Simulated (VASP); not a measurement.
P, 1 atom in the cell. Symmetry: Pm-3m, No. 221, cubic system. The conventional cell has a = 2.438 Å, b = 2.438 Å, c = 2.438 Å, α = 90.00°, β = 90.00°, γ = 90.00°. Within 3.2 Å of P (site symmetry m-3m) lie 6 P at 2.44 Å. This isn't the form of P at room conditions, which is orthorhombic.

```yaml
Program: VASP 6.6.1
Task: single point
Functional: r2SCAN
Potentials_or_basis: VASP PAW PBE potentials, release 64 (P)
Cutoff: 550 eV
k_mesh: 18 × 18 × 18
Occupations: fermi-dirac, width 0.02 eV
Spin: no spin polarisation
Dipole_correction: no
Further_INCAR_settings: ALGO = Normal; EDIFF = 1e-06; NBANDS = 8
```

Potentials or basis: VASP PAW PBE potentials, release 64 (P).

Command:

```bash
$ cat potpaw_PBE.64/P/POTCAR > POTCAR
$ cp INCAR.step1 INCAR
$ mpirun -np 1 vasp_std > vasp.out
$ cp INCAR.step2 INCAR
$ mpirun -np 1 vasp_std > vasp.out
```

Hardware: 1 thread of Intel Xeon 8481C, with other jobs on the host.

How long does it take, and how much memory?

It took 2 min on 1 thread of Intel Xeon 8481C (shared host), peak memory 0.14 GiB. Counts: k points 220.
